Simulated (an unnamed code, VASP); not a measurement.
**Ga2Sb2CO in VASP and in the unnamed code**

The input INCAR:

```
  ALGO = Normal
  DIPOL = 0.5 0.5 0.352
  EDIFF = 1E-7
  ENCUT = 520
  GGA = PE
  IDIPOL = 3
  ISIF = 2
  ISMEAR = 0
  IVDW = 12
  LASPH = T
  LCHARG = F
  LDIPOL = T
  LREAL = F
  LWAVE = F
  NBANDS = 32
  NELM = 80
  PREC = Accurate
  SIGMA = 0.1
```

KPOINTS

```
k-points
0
Gamma
  6 6 1
```

File POSCAR:

```
Ga2Sb2CO
1.0
    4.3343814647      0.0000000000      0.0000000000
   -2.1671907324      3.7536844581      0.0000000000
    0.0000000000      0.0000000000     23.6197422994
Sb Ga O C
2 2 1 1
Direct
    0.0000000000      0.0000000000      0.1693498578
    0.3333333333      0.6666666667      0.3259656336
    0.3333333333      0.6666666667      0.2068080104
    0.6666666667      0.3333333333      0.3585874135
    0.7777777778      0.5555555556      0.5025347927
    0.7777777778      0.5555555556      0.5512228768
```

Input for the unnamed code:

```yaml
crystal:
  lattice:
    - [4.3343814647, 0.0, 0.0]
    - [-2.1671907324, 3.7536844581, 0.0]
    - [0.0, 0.0, 23.6197422994]
  atoms:
    - { symbol: Sb, position: [0.0, 0.0, 0.1693498578] }
    - { symbol: Ga, position: [0.3333333333, 0.6666666667, 0.2068080104] }
    - { symbol: Sb, position: [0.3333333333, 0.6666666667, 0.3259656336] }
    - { symbol: Ga, position: [0.6666666667, 0.3333333333, 0.3585874135] }
    - { symbol: O, position: [0.7777777778, 0.5555555556, 0.5025347927] }
    - { symbol: C, position: [0.7777777778, 0.5555555556, 0.5512228768] }
basis:
  ecutwfc: 420
kpoints:
  mp_grid: { grid: [6, 6, 1] }
hamiltonian:
  xc: pbe
  pseudopotentials: { kind: paw, paw: { folder: soft_1 } }
  dispersion: d3bj
scf:
  occupations: { method: gaussian, width: 0.1 }
output:
  forces: true
  eigenvalues: true
efield:
  axis: 3
  dipole_correction: true
  ramp_width: 0.04
```

Alike in both runs: task single point; functional PBE; dispersion D3(BJ); k mesh 6 × 6 × 1; occupations gaussian, width 0.1 eV; no spin polarisation.

|  | VASP | unnamed code |
| --- | --- | --- |
| version | VASP 6.6.1 | unnamed code |
| potentials or method | VASP PAW PBE potentials, release 64 (Sb, Ga_d, O, C) | scalar-relativistic, plane waves, PAW |
| plane-wave cutoff (eV) | 520 | 420 |
| valence electrons in the cell | 46 | 66 |

VASP gave:

```
gap on the k mesh at the Fermi level (eV) : 0.05
least direct gap on the mesh (eV)         : 0.12
rms of the force components (eV/Å)        : 0.239
```

**Question.** Estimate the unnamed code's values.

**Answer.** gap on the k mesh at the Fermi level (eV): 0.05; least direct gap on the mesh (eV): 0.12; rms of the force components (eV/Å): 0.507.

One of these differences is far larger than is usual between the two programs; its cause wasn't traced. VASP's potentials hold 46 valence electrons a cell and the unnamed code's 66, so a difference there can come from the potentials and not from the codes.

Neither program's run includes spin-orbit coupling. Noted on VASP's run: the standard files for N, O and F lose accuracy on very short bonds.

How long it took:

|  | VASP | unnamed code |
| --- | --- | --- |
| wall time | not given | 23 s |
| run on | 1 core | 1 thread |
| processor | Intel Xeon 6975P-C (Granite Rapids) | Arm Neoverse V1 |
| launch command | `mpirun -np 1 vasp_std > vasp.out` | `dft run input.yaml --threads 1 --pin off --max-ram 3072MiB --backend cpu --events-out ev --progress --plain --runs-dir out` |

Each time is that of a single run on a shared host, so it is rough. A run may also have computed things that aren't shown. The unnamed code was a development build. These times show the scale of the cost.
